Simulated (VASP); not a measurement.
# Sn33Te32 (a cell with a defect) in VASP: single point with PBEsol

Aim: the single point of Sn33Te32 (a cell with a defect) with PBEsol.

All numbers are computed with VASP 6.6.1; they aren't measurements. Logs are shortened: lines on timing, memory, paths and dates and some standing lists are left out, and cuts for length are marked.

## (1) The cell of the first run

The cell holds a defect, 65 atoms: a = 12.569 Å, b = 12.569 Å, c = 12.569 Å, α = 90.00°, β = 90.00°, γ = 90.00°.

## (2) Single point, PBEsol

Input file INCAR:

```
SYSTEM = Sn33Te32
  PREC = Accurate
  ENCUT = 400
  EDIFF = 1E-6
  ISMEAR = -1
  SIGMA = 0.05
  LREAL = Auto
  LASPH = .True.
  NELM = 120
  ALGO = Normal
  ISIF = 2
  LWAVE = .False.
  LCHARG = .False.
  GGA = PS
  NELECT = 652.0
  ISYM = -1
  NBANDS = 365
  GGA_COMPAT = .False.
```

Input file KPOINTS:

```
explicit points
1
Reciprocal
  0.25000000   0.25000000   0.25000000 1
```

Input file POSCAR:

```
Sn33Te32
1.0
   12.5689980000      0.0000000000      0.0000000000
    0.0000000000     12.5689980000      0.0000000000
    0.0000000000      0.0000000000     12.5689980000
Te Sn
32 33
Direct
    0.2517380000      0.9989390000      0.9986750000
    0.2542300000      0.0042490000      0.4989270000
    0.2542670000      0.4992230000      0.0039280000
    0.2390500000      0.5181030000      0.5178550000
    0.7510920000      0.0025070000      0.0023440000
    0.7537340000      0.0006970000      0.5026680000
    0.7536980000      0.5028600000      0.0005540000
    0.7540090000      0.5024150000      0.5022060000
    0.9988270000      0.2518180000      0.9986340000
    0.0042990000      0.2544460000      0.4989630000
    0.0024420000      0.7511930000      0.0023920000
    0.0005760000      0.7537960000      0.5027320000
    0.4990290000      0.2544660000      0.0041280000
    0.5182110000      0.2389190000      0.5181940000
    0.5027620000      0.7537850000      0.0004640000
    0.5022580000      0.7540320000      0.5021710000
    0.9987680000      0.9988820000      0.2515880000
    0.0024320000      0.0025130000      0.7509780000
    0.0040090000      0.4992560000      0.2541740000
    0.0006180000      0.5028650000      0.7536680000
    0.4990700000      0.0042200000      0.2541450000
    0.5028000000      0.0007120000      0.7536350000
    0.5181240000      0.5182960000      0.2387400000
    0.5023430000      0.5023840000      0.7538320000
    0.2402720000      0.2406620000      0.2401160000
    0.2544250000      0.2545200000      0.7472830000
    0.2543950000      0.7476360000      0.2543160000
    0.2514580000      0.7535590000      0.7533770000
    0.7475000000      0.2544700000      0.2543210000
    0.7535570000      0.2515280000      0.7534450000
    0.7533980000      0.7534870000      0.2513510000
    0.7514280000      0.7514470000      0.7513860000
    0.9946620000      0.9947030000      0.9945690000
    0.9963330000      0.9965360000      0.4955240000
    0.9964470000      0.4955280000      0.9964500000
    0.0010830000      0.4993850000      0.4994210000
    0.4955340000      0.9965570000      0.9962450000
    0.4992740000      0.0010510000      0.4992730000
    0.4993420000      0.4993570000      0.0008320000
    0.5217940000      0.5219170000      0.5217490000
    0.2412550000      0.2413690000      0.9969640000
    0.2361330000      0.2363380000      0.5085690000
    0.2449740000      0.7462440000      0.9961840000
    0.2438640000      0.7539820000      0.4987530000
    0.7461920000      0.2450180000      0.9962300000
    0.7541630000      0.2440490000      0.4987910000
    0.7465730000      0.7465980000      0.9945930000
    0.7497970000      0.7499170000      0.4951440000
    0.2412310000      0.9970020000      0.2411150000
    0.2449220000      0.9962780000      0.7459980000
    0.2359970000      0.5082110000      0.2359750000
    0.2439400000      0.4986120000      0.7536800000
    0.7461620000      0.9962350000      0.2449460000
    0.7465700000      0.9944900000      0.7465330000
    0.7539020000      0.4985680000      0.2439680000
    0.7498740000      0.4949360000      0.7498870000
    0.9971310000      0.2413960000      0.2411250000
    0.9962690000      0.2449780000      0.7460860000
    0.9962550000      0.7462790000      0.2450450000
    0.9945160000      0.7465760000      0.7466340000
    0.5087420000      0.2361450000      0.2359160000
    0.4986700000      0.2439790000      0.7540030000
    0.4986420000      0.7540980000      0.2439000000
    0.4950170000      0.7498250000      0.7498250000
    0.3860610000      0.3856060000      0.3854250000
```

Potentials or basis: VASP PAW PBE potentials, release 64 (Te, Sn_d).

The run is started by

```console
cat potpaw_PBE.64/Te/POTCAR potpaw_PBE.64/Sn_d/POTCAR > POTCAR
mpirun -np 1 vasp_std > vasp.out
```

OUTCAR:

```text
SYSTEM = Sn33Te32
   PREC = Accurate
   ENCUT = 400
   EDIFF = 1E-6
   ISMEAR = -1
   LREAL = Auto
   LASPH = .True.
   NELM = 120
   ISIF = 2
   GGA = PS
   NELECT = 652.0
   ISYM = -1

 ion  position               nearest neighbor table
   1  0.252  0.999  0.999-  41 3.05  49 3.05  37 3.06  50 3.18  43 3.18  33 3.23
   2  0.254  0.004  0.499-  42 2.93  38 3.08  50 3.11  44 3.15  34 3.24  49 3.25
   3  0.254  0.499  0.004-  51 2.93  39 3.08  43 3.11  52 3.15  35 3.24  41 3.25
   4  0.239  0.518  0.518-  52 2.97  44 2.98  65 2.99  36 3.01  42 3.54  51 3.55  40 3.55
   5  0.751  0.003  0.002-  45 3.05  53 3.05  33 3.06  37 3.21  54 3.22  47 3.22
   6  0.754  0.001  0.503-  34 3.05  46 3.06  54 3.07  48 3.15  38 3.20  53 3.24
   7  0.754  0.503  0.001-  35 3.05  55 3.06  47 3.07  56 3.15  39 3.20  45 3.24
   8  0.754  0.502  0.502-  40 2.94  36 3.11  48 3.11  56 3.11  55 3.25  46 3.25
   9  0.999  0.252  0.999-  41 3.05  57 3.05  35 3.06  58 3.18  45 3.18  33 3.23
  10  0.004  0.254  0.499-  42 2.93  36 3.08  58 3.11  46 3.15  34 3.24  57 3.25
  11  0.002  0.751  0.002-  43 3.05  59 3.05  33 3.06  35 3.22  60 3.22  47 3.22
  12  0.001  0.754  0.503-  34 3.05  44 3.06  60 3.07  48 3.15  36 3.20  59 3.24
  13  0.499  0.254  0.004-  61 2.92  39 3.08  45 3.11  62 3.15  37 3.24  41 3.25
  14  0.518  0.239  0.518-  62 2.97  46 2.98  65 2.99  38 3.01  42 3.55  61 3.55  40 3.56
  15  0.503  0.754  0.000-  37 3.05  63 3.06  47 3.07  64 3.15  39 3.20  43 3.24
  16  0.502  0.754  0.502-  40 2.94  38 3.11  48 3.11  64 3.11  63 3.25  44 3.25
  17  0.999  0.999  0.252-  49 3.05  57 3.05  34 3.07  59 3.18  53 3.18  33 3.23
  18  0.002  0.003  0.751-  58 3.05  50 3.05  33 3.06  34 3.21  54 3.22  60 3.22
  19  0.004  0.499  0.254-  51 2.93  36 3.08  59 3.11  55 3.15  35 3.24  57 3.25
  20  0.001  0.503  0.754-  35 3.05  52 3.06  60 3.07  56 3.15  36 3.20  58 3.24
  21  0.499  0.004  0.254-  61 2.93  38 3.08  53 3.11  63 3.15  37 3.24  49 3.25
  22  0.503  0.001  0.754-  37 3.05  62 3.06  54 3.07  64 3.16  38 3.20  50 3.24
[... 24 lines left out ...]
  47  0.747  0.747  0.995-  32 3.06   7 3.07  15 3.07  11 3.22   5 3.22  31 3.23
  48  0.750  0.750  0.495-  31 3.06   8 3.11  16 3.11   6 3.15  12 3.15  32 3.22
  49  0.241  0.997  0.241-   1 3.05  17 3.05  25 3.06  27 3.14   2 3.25  21 3.25
  50  0.245  0.996  0.746-  18 3.05  28 3.05   2 3.11   1 3.18  22 3.24  26 3.25
  51  0.236  0.508  0.236-  19 2.93   3 2.93  27 3.03  65 3.08  25 3.36   4 3.55  23 3.55
  52  0.244  0.499  0.754-   4 2.97  20 3.06  26 3.07   3 3.15  28 3.21  24 3.25
  53  0.746  0.996  0.245-   5 3.05  31 3.05  21 3.11  17 3.18   6 3.24  29 3.25
  54  0.747  0.994  0.747-  32 3.06  22 3.07   6 3.07   5 3.22  18 3.22  30 3.23
  55  0.754  0.499  0.244-  23 2.97   7 3.06  29 3.07  19 3.15  31 3.21   8 3.25
  56  0.750  0.495  0.750-  30 3.06  24 3.11   8 3.11   7 3.15  20 3.15  32 3.22
  57  0.997  0.241  0.241-   9 3.05  17 3.05  25 3.06  29 3.15  10 3.25  19 3.25
  58  0.996  0.245  0.746-  18 3.05  30 3.05  10 3.11   9 3.18  20 3.24  26 3.25
  59  0.996  0.746  0.245-  11 3.05  31 3.05  19 3.11  17 3.18  12 3.24  27 3.25
  60  0.995  0.747  0.747-  32 3.06  20 3.07  12 3.07  11 3.22  18 3.22  28 3.23
  61  0.509  0.236  0.236-  13 2.92  21 2.93  29 3.02  65 3.07  25 3.38  23 3.55  14 3.55
  62  0.499  0.244  0.754-  14 2.97  22 3.06  26 3.07  13 3.15  30 3.21  24 3.25
  63  0.499  0.754  0.244-  23 2.97  15 3.06  27 3.07  21 3.15  31 3.20  16 3.25
  64  0.495  0.750  0.750-  28 3.06  24 3.11  16 3.11  15 3.15  22 3.16  32 3.22
  65  0.386  0.386  0.385-  40 2.96  23 2.99  14 2.99   4 2.99  61 3.07  51 3.08  42 3.08  25 3.16

IMPORTANT INFORMATION: All symmetrisations will be switched off!
NOSYMM: (Re-)initialisation of all symmetry stuff for point group C_1.

----------------------------------------------------------------------------------------

                                     Primitive cell

  volume of cell :    1985.6467

  direct lattice vectors                    reciprocal lattice vectors
    12.568998000  0.000000000  0.000000000     0.079560837  0.000000000  0.000000000
     0.000000000 12.568998000  0.000000000     0.000000000  0.079560837  0.000000000
     0.000000000  0.000000000 12.568998000     0.000000000  0.000000000  0.079560837

  length of vectors
    12.568998000 12.568998000 12.568998000     0.079560837  0.079560837  0.079560837

  position of ions in fractional coordinates (direct lattice)
     0.251738000  0.998939000  0.998675000
     0.254230000  0.004249000  0.498927000
     0.254267000  0.499223000  0.003928000
     0.239050000  0.518103000  0.517855000
     0.751092000  0.002507000  0.002344000
     0.753734000  0.000697000  0.502668000
[... 57 lines left out ...]
     0.495017000  0.749825000  0.749825000
     0.386061000  0.385606000  0.385425000

  ion indices of the primitive-cell ions
   primitive index   ion index
                 1           1
                 2           2
                 3           3
                 4           4
                 5           5
                 6           6
[... 57 lines left out ...]
                64          64
                65          65

----------------------------------------------------------------------------------------

 KPOINTS: explicit points

Read explicit list of k-points.

 Found      1 k-points:

 Following reciprocal coordinates:
            Coordinates               Weight
  0.250000  0.250000  0.250000      1.000000
   k-points           NKPTS =      1   k-points in BZ     NKDIM =      1   number of bands    NBANDS=    365
   number of dos      NEDOS =    301   number of ions     NIONS =     65
   total plane-waves  NPLWV = 592704
   dimension x,y,z NGX =    84 NGY =   84 NGZ =   84
   dimension x,y,z NGXF=   168 NGYF=  168 NGZF=  168
   ions per type =              32  33
   NGX,Y,Z   is equivalent  to a cutoff of  11.11, 11.11, 11.11 a.u.
   NGXF,Y,Z  is equivalent  to a cutoff of  22.22, 22.22, 22.22 a.u.
 SYSTEM =  Sn33Te32
   PREC   = accura    normal or accurate (medium, high low for compatibility)
   ISTART =      0    job   : 0-new  1-cont  2-samecut
   ICHARG =      2    charge: 1-file 2-atom 10-const
   ISPIN  =      1    spin polarized calculation?
   LNONCOLLINEAR =      F non collinear calculations
   LSORBIT =      F    spin-orbit coupling
   LASPH  =      T    aspherical Exc in radial PAW
   ENCUT  =  400.0 eV  29.40 Ry    5.42 a.u.  20.50 20.50 20.50*2*pi/ulx,y,z
   NELM   =    120;   NELMIN=  2; NELMDL= -5     # of ELM steps
   EDIFF  = 0.1E-05   stopping-criterion for ELM
   LREAL  =      T    real-space projection
   EDIFFG = 0.1E-04   stopping-criterion for IOM
   NSW    =      0    number of steps for IOM
   IBRION =     -1    ionic relax: 0-MD 1-quasi-New 2-CG
   NFREE  =      0    steps in history (QN), initial steepest desc. (CG)
   ISIF   =      2    stress and relaxation
   ISYM   =     -1    0-nonsym 1-usesym 2-fastsym
   POTIM  = 0.5000    time-step for ionic-motion
   TEBEG  =    0.0;   TEEND  =   0.0 temperature during run
   PSTRESS=    0.0 pullay stress
   NELECT =     652.0000    total number of electrons
   NUPDOWN=      -1.0000    fix difference up-down
   EMIN   =  10.00;   EMAX   =-10.00  energy-range for DOS
   EFERMI =   0.00;   METHOD = LEGACY
   ISMEAR =    -1;   SIGMA  =   0.05  broadening in eV -4-tet -1-fermi 0-gaus
   EFERMI_NEDOS =   21; number of points for ismear=-14 and -15
   IALGO  =     38    algorithm
   IMIX   =      4    mixing-type and parameters
     AMIX     =   0.40;   BMIX     =  1.00
     AMIX_MAG =   1.60;   BMIX_MAG =  1.00
  volume/ion in A,a.u.               =      30.55       206.15
  Fermi-wavevector in a.u.,A,eV,Ry     =   1.129423  2.134300 17.355548  1.275597
  Thomas-Fermi vector in A             =   2.266117
   LORBIT       =      0    0 simple, 1 ext, 2 COOP (PROOUT), +10 PAW based schemes
   GGA     = PS    functional components
   LHFCALC =     F    Hartree Fock is set to
   AEXX    =    0.0000 exact exchange contribution
   IVDW    =     0    specifies the selected vdW correction
   LEPSILON=     F    determine dielectric tensor
   LRPA    =     F    only Hartree local field effects (RPA)
 non-spin polarized calculation
  energy-cutoff  :      400.00
  volume of cell :     1985.65
 maximum number of plane-waves:     36036
 NGX is ok and might be reduce to    84

 number of electron     651.9999996 magnetization

 Free energy of the ion-electron system (eV)
  ---------------------------------------------------
  ext. energy  EPLUGINS =         0.00000000
  ---------------------------------------------------
  free energy    TOTEN  =      -283.04705781 eV

  energy without entropy =     -283.03816217  energy(sigma->0) =     -283.04260999

 E-fermi :   7.0773     XC(G=0):  -9.7296

 val. band max:        6.7765878456   @ k =   0.2500   0.2500   0.2500
 cond. band min:       7.3690880029   @ k =   0.2500   0.2500   0.2500
 fundamental gap:      0.5925001572
 Fermi energy:         7.0772841273

 k-point     1 :       0.2500    0.2500    0.2500
  band No.  band energies     occupation
      1     -14.9377      2.00000
      2     -14.9074      2.00000
      3     -14.9072      2.00000
      4     -14.8855      2.00000
      5     -14.8850      2.00000
      6     -14.8611      2.00000
[... 330 lines left out ...]
    337       7.8897      0.00000
    338       7.9262      0.00000
 [bands above 338 left out]

------------------------ aborting loop because EDIFF is reached ----------------------------------------

  FORCE on cell =-STRESS in cart. coord.  units (eV):
  Direction    XX          YY          ZZ          XY          YZ          ZX
  --------------------------------------------------------------------------------------
  -------------------------------------------------------------------------------------
  Total       -4.3694184     -4.4560663     -4.3987692      0.5112692      0.4981077      0.5301394
  in kB       -3.5255936     -3.5955080     -3.5492761      0.4125326      0.4019129      0.4277586
  external PRESSURE =      -3.5567926 kB  Pullay stress =       0.0000000 kB

 VOLUME and BASIS-vectors are now :
 -----------------------------------------------------------------------------
  energy-cutoff  :      400.00
  volume of cell :     1985.65
      direct lattice vectors                 reciprocal lattice vectors
    12.568998000  0.000000000  0.000000000     0.079560837  0.000000000  0.000000000
     0.000000000 12.568998000  0.000000000     0.000000000  0.079560837  0.000000000
     0.000000000  0.000000000 12.568998000     0.000000000  0.000000000  0.079560837

 POSITION                                       TOTAL-FORCE (eV/Angst)
 -----------------------------------------------------------------------------------
      3.16409     12.55566     12.55234         0.010945     -0.002418     -0.004127
      3.19542      0.05341      6.27101         0.004210      0.006957      0.005594
      3.19588      6.27473      0.04937         0.001970      0.006171      0.001459
      3.00462      6.51204      6.50892         0.012513     -0.006103     -0.008500
      9.44047      0.03151      0.02946         0.002706      0.013952      0.010645
      9.47368      0.00876      6.31803         0.000140      0.002859      0.005340
[... 57 lines left out ...]
      6.22187      9.42455      9.42455        -0.004317     -0.010412     -0.014101
      4.85240      4.84668      4.84441        -0.012695     -0.014979     -0.005414
 -----------------------------------------------------------------------------------
    total drift:                                0.076093      0.083801      0.072395

  FREE ENERGIE OF THE ION-ELECTRON SYSTEM (eV)
  ---------------------------------------------------
  free  energy   TOTEN  =      -283.0470578127 eV

  energy  without entropy=     -283.0381621695  energy(sigma->0) =     -283.04260999
```

It took 13 min on 1 thread of Intel Xeon 6975P-C (Granite Rapids), shared host; peak memory 1.2 GiB.

Results:

```yaml
Free_energy: -283.0471 eV
Largest_force: 0.031 eV/Å
```

Forces in eV/Å, atoms in the order of the input:
```
Te   0.011 -0.002 -0.004
Te   0.004  0.007  0.006
Te   0.002  0.006  0.001
Te   0.013 -0.006 -0.009
Te   0.003  0.014  0.011
Te   0.000  0.003  0.005
Te   0.002  0.001  0.003
Te   0.027 -0.002  0.001
Te  -0.005  0.011 -0.002
Te  -0.001 -0.001  0.003
Te   0.013  0.002  0.013
Te   0.003  0.005  0.005
Te   0.005 -0.001 -0.001
Te  -0.002  0.017 -0.007
Te   0.002  0.005  0.005
Te  -0.002  0.031  0.000
Te  -0.002  0.001  0.016
Te   0.011  0.012  0.004
Te   0.004  0.003  0.004
Te   0.003  0.001  0.001
Te   0.005  0.006  0.004
Te   0.003  0.000 -0.001
Te  -0.007 -0.002  0.008
Te  -0.005 -0.004  0.027
Te   0.007  0.001  0.006
Te  -0.003 -0.006  0.004
Te  -0.004 -0.011  0.000
Te   0.005  0.007  0.006
Te  -0.002 -0.006  0.001
Te   0.003  0.002  0.005
Te   0.009  0.009  0.008
Te   0.007  0.007  0.008
Sn  -0.010 -0.011 -0.009
Sn   0.006  0.000 -0.003
Sn   0.002  0.003  0.002
Sn  -0.021  0.000 -0.006
Sn   0.000 -0.003  0.006
Sn  -0.004 -0.020 -0.004
Sn  -0.004  0.002 -0.017
Sn   0.000 -0.004 -0.005
Sn   0.003  0.001 -0.001
Sn   0.006 -0.006 -0.011
Sn  -0.009 -0.010 -0.004
Sn   0.009  0.002 -0.003
Sn  -0.009 -0.010 -0.006
Sn  -0.007  0.007 -0.001
Sn  -0.001  0.000 -0.005
Sn  -0.012 -0.014 -0.009
Sn   0.002  0.003  0.005
Sn  -0.007 -0.009 -0.009
Sn  -0.002  0.004 -0.004
Sn   0.008  0.006  0.005
Sn  -0.009 -0.010 -0.010
Sn  -0.001 -0.005 -0.001
Sn   0.002  0.006  0.008
Sn  -0.013 -0.001 -0.015
Sn  -0.001  0.000  0.004
Sn  -0.006 -0.008 -0.009
Sn  -0.008 -0.010 -0.011
Sn  -0.005  0.000 -0.002
Sn  -0.006 -0.006  0.003
Sn   0.003  0.007 -0.003
Sn   0.001 -0.001  0.007
Sn  -0.004 -0.010 -0.014
Sn  -0.013 -0.015 -0.005
```

Caveat: the cell carries a net charge on a neutralising background, which shifts energy and pressure; the cell is charged against a uniform background, so pressure and absolute levels hang on convention; the PAW data sets were made with another functional, which shifts forces and pressure a little; spin-orbit coupling is left out, which moves the levels of the heavy elements.
